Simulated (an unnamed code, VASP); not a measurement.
# Two plane-wave programs on CsBr

```
Cs Br
1.0
     0.00000    4.09177    3.96738
     4.09177    0.00000    3.96738
     4.09177    4.09177    0.00000
Cs Br
1 1
Cartesian
  0.0000 0.0000 0.0000
  2.0459 2.0459 1.9837
```

Change from the starting cell: uniaxial_z strain -3.0%.

Alike in both runs: task single point; functional HSE06; k mesh 4 × 4 × 4; no spin polarisation.

```csv
,VASP,unnamed code
version,VASP 6.6.1,unnamed code
potentials or method,"VASP PAW PBE potentials, release 64 (Cs_sv, Br)","plane waves, PAW"
plane-wave cutoff (eV),520,420
occupations,"gaussian, width 0.01 eV",fixed
valence electrons in the cell,16,16
```

```tsv
	VASP	unnamed code	unnamed code less VASP
gap on the k mesh at the Fermi level (eV)	5.06	5.06	-0.002
pressure (GPa)	0.2	0.2	0.00
```

The unnamed code's warnings: stress exchange threshold loose, stress scf threshold loose.

Neither program's run includes spin-orbit coupling.
